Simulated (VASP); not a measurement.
Here is a VASP 6.6.1 calculation.

Contents of INCAR:

```
SYSTEM = Li2O
PREC = Accurate ; ENCUT = 750
EDIFF = 1E-6 ; ISMEAR = -1
SIGMA = 0.05 ; LREAL = .False.
LASPH = .True. ; NELM = 120
ALGO = Normal ; ISIF = 2
LWAVE = .False. ; LCHARG = .True.
GGA = PE ; IVDW = 12
LELF = .True. ; LVHAR = .True.
NBANDS = 13 ; GGA_COMPAT = .False.
```

KPOINTS

```
regular mesh
0
Gamma
  10 10 10
  0 0 0
```

The input POSCAR:

```
Li2O
1.0
    0.0000000000      2.2623127247      2.2623127247
    2.2623127247      0.0000000000      2.2623127247
    2.2623127247      2.2623127247      0.0000000000
O Li
1 2
Direct
    0.0000000000      0.0000000000      0.0000000000
    0.2500000000      0.2500000000      0.2500000000
    0.7500000000      0.7500000000      0.7500000000
```

Potentials or basis: VASP PAW PBE potentials, release 64 (O, Li_sv).

The run is started by

```sh
$ cat potpaw_PBE.64/O/POTCAR potpaw_PBE.64/Li_sv/POTCAR > POTCAR
$ mpirun -np 1 vasp_std > vasp.out
```

(1) Estimate the pressure.

(2) What does it give for the dispersion energy per atom?

## Answers

(1) -0.2 GPa.

(2) -0.282 eV.

The PBE+D3(BJ) single point behind this (3 atoms in its input) took 28 s on one MPI rank of Intel Xeon 8259CL. The host was shared, so the time is rough.
